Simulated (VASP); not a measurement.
# Rh (Fm-3m) in VASP: single point with PBEsol

Aim: the single point of Rh with PBEsol.

All numbers are computed with VASP 6.6.1; they aren't measurements. Logs are shortened: lines on timing, memory, paths and dates and some standing lists are left out, and cuts for length are marked.

## (1) The cell of the first run

It takes space group Fm-3m (No. 225, cubic). Conventional cell: a = 3.780 Å, b = 3.780 Å, c = 3.780 Å, α = 90.00°, β = 90.00°, γ = 90.00°. Within 3.5 Å of Rh (site symmetry m-3m) lie 12 Rh at 2.67 Å.

## (2) Single point, PBEsol

File INCAR:

```
SYSTEM = Rh
PREC = Accurate
ENCUT = 500
EDIFF = 1E-6
ISMEAR = 0
SIGMA = 0.1
LREAL = .FALSE.
LASPH = .TRUE.
NELM = 120
ALGO = Normal
ISIF = 2
LWAVE = .FALSE.
LCHARG = .FALSE.
GGA = PS
NBANDS = 14
GGA_COMPAT = .FALSE.
```

File KPOINTS:

```
Automatic mesh
0
G
  18 18 18
  0 0 0
```

File POSCAR:

```
Rh
1.0
    0.0000000000      1.8900863206      1.8900863206
    1.8900863206      0.0000000000      1.8900863206
    1.8900863206      1.8900863206      0.0000000000
Rh
1
Direct
    0.0000000000      0.0000000000      0.0000000000
```

Potentials or basis: VASP PAW PBE potentials, release 64 (Rh_pv).

Command:

```console
cat potpaw_PBE.64/Rh_pv/POTCAR > POTCAR
mpirun -np 1 vasp_std > vasp.out
```

OUTCAR:

```text
SYSTEM = Rh
   PREC = Accurate
   ENCUT = 500
   EDIFF = 1E-6
   ISMEAR = 0
   LREAL = .FALSE.
   LASPH = .TRUE.
   NELM = 120
   ISIF = 2
   GGA = PS

 ion  position               nearest neighbor table
   1  0.000  0.000  0.000-

  LATTYP: Found a face centered cubic cell.
 ALAT       =     3.7801726412

  Lattice vectors:

 A1 = (   0.0000000000,   1.8900863206,   1.8900863206)
 A2 = (   1.8900863206,   0.0000000000,   1.8900863206)
 A3 = (   1.8900863206,   1.8900863206,   0.0000000000)

Analysis of symmetry for initial positions (statically):
=====================================================================
 Subroutine PRICEL returns:
 Original cell was already a primitive cell.

 Routine SETGRP: Setting up the symmetry group for a
 face centered cubic supercell.

 Subroutine GETGRP returns: Found 48 space group operations
 (whereof 48 operations were pure point group operations)
 out of a pool of 48 trial point group operations.

The static configuration has the point symmetry O_h .

Analysis of symmetry for dynamics (positions and initial velocities):
=====================================================================
 Subroutine PRICEL returns:
 Original cell was already a primitive cell.

 Routine SETGRP: Setting up the symmetry group for a
 face centered cubic supercell.

 Subroutine GETGRP returns: Found 48 space group operations
 (whereof 48 operations were pure point group operations)
 out of a pool of 48 trial point group operations.

The dynamic configuration has the point symmetry O_h .

 Subroutine INISYM returns: Found 48 space group operations
 (whereof 48 operations are pure point group operations),
 and found     1 'primitive' translations

----------------------------------------------------------------------------------------

                                     Primitive cell

  volume of cell :      13.5044

  direct lattice vectors                    reciprocal lattice vectors
     0.000000000  1.890086321  1.890086321    -0.264538182  0.264538182  0.264538182
     1.890086321  0.000000000  1.890086321     0.264538182 -0.264538182  0.264538182
     1.890086321  1.890086321  0.000000000     0.264538182  0.264538182 -0.264538182

  length of vectors
     2.672985709  2.672985709  2.672985709     0.458193573  0.458193573  0.458193573

  position of ions in fractional coordinates (direct lattice)
     0.000000000  0.000000000  0.000000000

  ion indices of the primitive-cell ions
   primitive index   ion index
                 1           1

----------------------------------------------------------------------------------------

 KPOINTS: Automatic mesh

Automatic generation of k-mesh.
 Grid dimensions read from file:
 generate k-points for:   18   18   18

 Generating k-lattice:

  Cartesian coordinates                     Fractional coordinates (reciprocal lattice)
    -0.014696566  0.014696566  0.014696566     0.055555556  0.000000000  0.000000000
     0.014696566 -0.014696566  0.014696566     0.000000000  0.055555556  0.000000000
     0.014696566  0.014696566 -0.014696566     0.000000000  0.000000000  0.055555556

  Length of vectors
     0.025455198  0.025455198  0.025455198

  Shift w.r.t. Gamma in fractional coordinates (k-lattice)
     0.000000000  0.000000000  0.000000000

 Subroutine IBZKPT returns following result:
 ===========================================

 Found    195 irreducible k-points:

 Following reciprocal coordinates:
            Coordinates               Weight
  0.000000  0.000000  0.000000      1.000000
  0.055556  0.000000  0.000000      8.000000
  0.111111  0.000000  0.000000      8.000000
  0.166667  0.000000  0.000000      8.000000
  0.222222  0.000000  0.000000      8.000000
  0.277778  0.000000  0.000000      8.000000
[... 16 lines left out ...]
 -0.277778  0.055556  0.000000     24.000000
 -0.222222  0.055556  0.000000     24.000000
 [... further k-points ...]
   k-points           NKPTS =    195   k-points in BZ     NKDIM =    195   number of bands    NBANDS=     14
   number of dos      NEDOS =    301   number of ions     NIONS =      1
   total plane-waves  NPLWV =   8000
   dimension x,y,z NGX =    20 NGY =   20 NGZ =   20
   dimension x,y,z NGXF=    40 NGYF=   40 NGZF=   40
   ions per type =               1
   NGX,Y,Z   is equivalent  to a cutoff of  12.44, 12.44, 12.44 a.u.
   NGXF,Y,Z  is equivalent  to a cutoff of  24.88, 24.88, 24.88 a.u.
 SYSTEM =  Rh
   PREC   = accura    normal or accurate (medium, high low for compatibility)
   ISTART =      0    job   : 0-new  1-cont  2-samecut
   ICHARG =      2    charge: 1-file 2-atom 10-const
   ISPIN  =      1    spin polarized calculation?
   LNONCOLLINEAR =      F non collinear calculations
   LSORBIT =      F    spin-orbit coupling
   LASPH  =      T    aspherical Exc in radial PAW
   ENCUT  =  500.0 eV  36.75 Ry    6.06 a.u.   4.87  4.87  4.87*2*pi/ulx,y,z
   NELM   =    120;   NELMIN=  2; NELMDL= -5     # of ELM steps
   EDIFF  = 0.1E-05   stopping-criterion for ELM
   LREAL  =      F    real-space projection
   EDIFFG = 0.1E-04   stopping-criterion for IOM
   NSW    =      0    number of steps for IOM
   IBRION =     -1    ionic relax: 0-MD 1-quasi-New 2-CG
   NFREE  =      0    steps in history (QN), initial steepest desc. (CG)
   ISIF   =      2    stress and relaxation
   ISYM   =      2    0-nonsym 1-usesym 2-fastsym
   POTIM  = 0.5000    time-step for ionic-motion
   TEBEG  =    0.0;   TEEND  =   0.0 temperature during run
   PSTRESS=    0.0 pullay stress
   NELECT =      15.0000    total number of electrons
   NUPDOWN=      -1.0000    fix difference up-down
   EMIN   =  10.00;   EMAX   =-10.00  energy-range for DOS
   EFERMI =   0.00;   METHOD = LEGACY
   ISMEAR =     0;   SIGMA  =   0.10  broadening in eV -4-tet -1-fermi 0-gaus
   EFERMI_NEDOS =   21; number of points for ismear=-14 and -15
   IALGO  =     38    algorithm
   IMIX   =      4    mixing-type and parameters
     AMIX     =   0.40;   BMIX     =  1.00
     AMIX_MAG =   1.60;   BMIX_MAG =  1.00
  volume/ion in A,a.u.               =      13.50        91.13
  Fermi-wavevector in a.u.,A,eV,Ry     =   1.695432  3.203901 39.109789  2.874488
  Thomas-Fermi vector in A             =   2.776477
   LORBIT       =      0    0 simple, 1 ext, 2 COOP (PROOUT), +10 PAW based schemes
   GGA     = PS    functional components
   LHFCALC =     F    Hartree Fock is set to
   AEXX    =    0.0000 exact exchange contribution
   IVDW    =     0    specifies the selected vdW correction
   LEPSILON=     F    determine dielectric tensor
   LRPA    =     F    only Hartree local field effects (RPA)
 non-spin polarized calculation
 Gauss-broadening in eV      SIGMA  =   0.10
  energy-cutoff  :      500.00
  volume of cell :       13.50
 maximum number of plane-waves:       351
   NGX =  9   NGY =  9   NGZ =  9

 number of electron      15.0000006 magnetization

 Free energy of the ion-electron system (eV)
  ---------------------------------------------------
  ext. energy  EPLUGINS =         0.00000000
  ---------------------------------------------------
  free energy    TOTEN  =        -8.14113410 eV

  energy without entropy =       -8.13454319  energy(sigma->0) =       -8.13783865

 E-fermi :  12.0945     XC(G=0): -14.3347

 val. band max:       12.0878028002   @ k =   0.5000   0.2222   0.1111
 cond. band min:      12.0974081752   @ k =   0.5000   0.3889   0.0556
 fundamental gap:      0.0096053749
 Fermi energy:        12.0945227791

 k-point     1 :       0.0000    0.0000    0.0000
  band No.  band energies     occupation
      1     -34.2832      2.00000
      2     -34.2832      2.00000
      3     -34.2832      2.00000
      4       3.8995      2.00000
      5       8.9016      2.00000
      6       8.9016      2.00000
      7       8.9016      2.00000
      8      11.0739      2.00000
      9      11.0739      2.00000
     10      28.0070      0.00000
     11      32.3916      0.00000
     12      33.5597      0.00000
     13      33.5597      0.00000
     14      33.5597      0.00000

 k-point     2 :       0.0556    0.0000    0.0000
  band No.  band energies     occupation
      1     -34.3077      2.00000
      2     -34.2865      2.00000
      3     -34.2865      2.00000
      4       4.0266      2.00000
      5       8.8437      2.00000
      6       8.9520      2.00000
      7       8.9520      2.00000
      8      11.0449      2.00000
      9      11.0449      2.00000
     10      28.1958      0.00000
     11      32.3885      0.00000
     12      32.8599      0.00000
     13      33.7482      0.00000
     14      33.7482      0.00000

 k-point     3 :       0.1111    0.0000    0.0000
  band No.  band energies     occupation
      1     -34.3780      2.00000
      2     -34.2959      2.00000
      3     -34.2959      2.00000
      4       4.3910      2.00000
      5       8.6990      2.00000
      6       9.0838      2.00000
      7       9.0838      2.00000
      8      10.9822      2.00000
      9      10.9822      2.00000
     10      28.7025      0.00000
     11      31.3942      0.00000
     12      32.3958      0.00000
     13      34.2954      0.00000
     14      34.2954      0.00000
[... 324 lines left out ...]
 k-point    23 :      -0.2778    0.0556    0.0000
  band No.  band energies     occupation
      1     -34.7928      2.00000
      2     -34.3796      2.00000
      3     -34.3453      2.00000
      4       6.0203      2.00000
      5       9.0345      2.00000
      6       9.2549      2.00000
      7       9.2566      2.00000
      8      11.2493      2.00000
      9      12.0334      1.61243
     10      25.8854      0.00000
     11      29.3526      0.00000
     12      32.3932      0.00000
     13      34.9004      0.00000
     14      37.3010      0.00000

 k-point    24 :      -0.2222    0.0556    0.0000
  band No.  band energies     occupation
      1     -34.6620      2.00000
      2     -34.3603      2.00000
      3     -34.3262      2.00000
      4       5.7608      2.00000
      5       8.5412      2.00000
      6       9.3065      2.00000
      7       9.3613      2.00000
      8      10.8664      2.00000
      9      11.5715      2.00000
     10      27.6180      0.00000
     11      29.8084      0.00000
     12      32.3934      0.00000
     13      35.1397      0.00000
     14      36.9692      0.00000

 [... further k-points ...]

------------------------ aborting loop because EDIFF is reached ----------------------------------------

  FORCE on cell =-STRESS in cart. coord.  units (eV):
  Direction    XX          YY          ZZ          XY          YZ          ZX
  --------------------------------------------------------------------------------------
  -------------------------------------------------------------------------------------
  Total       -0.0068819     -0.0068819     -0.0068819      0.0000000      0.0000000     -0.0000000
  in kB       -0.8164783     -0.8164783     -0.8164783      0.0000000      0.0000000     -0.0000000
  external PRESSURE =      -0.8164783 kB  Pullay stress =       0.0000000 kB

 VOLUME and BASIS-vectors are now :
 -----------------------------------------------------------------------------
  energy-cutoff  :      500.00
  volume of cell :       13.50
      direct lattice vectors                 reciprocal lattice vectors
     0.000000000  1.890086321  1.890086321    -0.264538182  0.264538182  0.264538182
     1.890086321  0.000000000  1.890086321     0.264538182 -0.264538182  0.264538182
     1.890086321  1.890086321  0.000000000     0.264538182  0.264538182 -0.264538182

 POSITION                                       TOTAL-FORCE (eV/Angst)
 -----------------------------------------------------------------------------------
      0.00000      0.00000      0.00000         0.000000      0.000000      0.000000
 -----------------------------------------------------------------------------------
    total drift:                                0.000000     -0.000000      0.000000

  FREE ENERGIE OF THE ION-ELECTRON SYSTEM (eV)
  ---------------------------------------------------
  free  energy   TOTEN  =        -8.1411340974 eV

  energy  without entropy=       -8.1345431936  energy(sigma->0) =       -8.13783865
```

It took 25 s on 1 thread of Intel Xeon 8481C, shared host; peak memory 0.15 GiB.

What came out:

- Free energy: -8.1411 eV
- Pressure: -0.1 GPa
- Band gap on the k mesh: zero (an odd number of electrons rules out a gap without spin polarisation)

Caveat: the PAW data sets were made with another functional, which shifts forces and pressure a little.
